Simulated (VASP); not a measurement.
Here is a VASP 6.6.1 calculation.

The input INCAR:

```
SYSTEM = MnS
  ALGO = Normal
  EDIFF = 1E-6
  ENCUT = 500
  GGA = PS
  GGA_COMPAT = .FALSE.
  ISIF = 2
  ISMEAR = 1
  ISPIN = 2
  LASPH = .TRUE.
  LCHARG = .FALSE.
  LMAXMIX = 4
  LORBIT = 11
  LREAL = .FALSE.
  LWAVE = .FALSE.
  MAGMOM = 2.8 0
  NBANDS = 20
  NELM = 200
  PREC = Accurate
  SIGMA = 0.15
```

Contents of KPOINTS:

```
k-points
0
G
  7 7 7
  0 0 0
```

POSCAR

```
MnS
1.0
    3.0729964158      0.0000000000      0.0000000000
    0.0000000000      3.0729964158      0.0000000000
    0.0000000000      0.0000000000      3.0729964158
Mn S
1 1
Direct
    0.5000000000      0.5000000000      0.5000000000
    0.0000000000      0.0000000000      0.0000000000
```

Potentials or basis: VASP PAW PBE potentials, release 64 (Mn_pv, S).

Command:

```sh
$ cat potpaw_PBE.64/Mn_pv/POTCAR potpaw_PBE.64/S/POTCAR > POTCAR
$ mpirun -np 1 vasp_std > vasp.out
```

**Question.** Estimate the net moment.

**Answer.** 3.21 μB per cell.

**Question.** Predict the pressure.

**Answer.** -12.3 GPa.

**Question.** What does it give for the site moments?

**Answer.** Mn +3.23; S -0.12 μB.

Caveat: the cell stands under tension; the PAW data sets were made with another functional, which shifts forces and pressure a little; a cell with one magnetic atom can't hold antiferromagnetic order, which such compounds often take.

The PBEsol single point behind this (2 atoms in its input) took 20 s (wall time) on one MPI rank of Intel Xeon (Emerald Rapids). The host was shared with other jobs.
